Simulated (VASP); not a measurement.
**CdTe: single point with LDA**

The system is CdTe.

```xyz
18
Lattice="4.5320 0.0000 0.0000 -2.2660 3.9249 0.0000 0.0000 0.0000 33.3035" Properties=species:S:1:pos:R:3 pbc="T T T"
Cd    0.0000    0.0000    0.0000
Cd    0.0000    2.6166    3.7004
Cd    2.2660    1.3083    7.4008
Cd    0.0000    0.0000   11.1012
Cd    0.0000    2.6166   14.8016
Cd    2.2660    1.3083   18.5020
Cd    0.0000    0.0000   22.2024
Cd    0.0000    2.6166   25.9027
Cd    2.2660    1.3083   29.6031
Te    0.0000    0.0000    2.7753
Te    0.0000    2.6166    6.4757
Te    2.2660    1.3083   10.1761
Te    0.0000    0.0000   13.8765
Te    0.0000    2.6166   17.5769
Te    2.2660    1.3083   21.2773
Te    0.0000    0.0000   24.9776
Te    0.0000    2.6166   28.6780
Te    2.2660    1.3083   32.3784
```

```json
{
 "Program": "VASP 6.6.1",
 "Task": "single point",
 "Functional": "LDA",
 "Potentials or basis": "VASP PAW LDA potentials, release 64 (Cd, Te)",
 "Cutoff": "400 eV",
 "k mesh": "6 × 6 × 1",
 "Occupations": "gaussian, width 0.03 eV",
 "Spin": "no spin polarisation",
 "Dipole correction": "no",
 "Further INCAR settings": "ALGO = Normal; EDIFF = 1e-06; NBANDS = 96"
}
```

The pressure is -0.1 GPa. The band gap on the k mesh is 0.65 eV.

Levels at points of the mesh, in eV from the valence-band top:
| k point | band 79 | band 80 | band 81 | band 82 | band 83 | band 84 |
| --- | --- | --- | --- | --- | --- | --- |
| (0.00, 0.00, 0.00) | 0.00 | 0.00 | 0.00 | 0.65 | 1.49 | 1.49 |
| (0.50, 0.00, 0.00) | -1.00 | -0.88 | -0.88 | 1.88 | 1.88 | 2.37 |

Run time: 12 min on 1 thread of Intel Xeon 8259CL (shared host), peak memory 0.46 GiB.

Caveat: semilocal functionals underestimate gaps, and a narrow one can read as zero; spin-orbit coupling is left out, which moves the levels of the heavy elements.
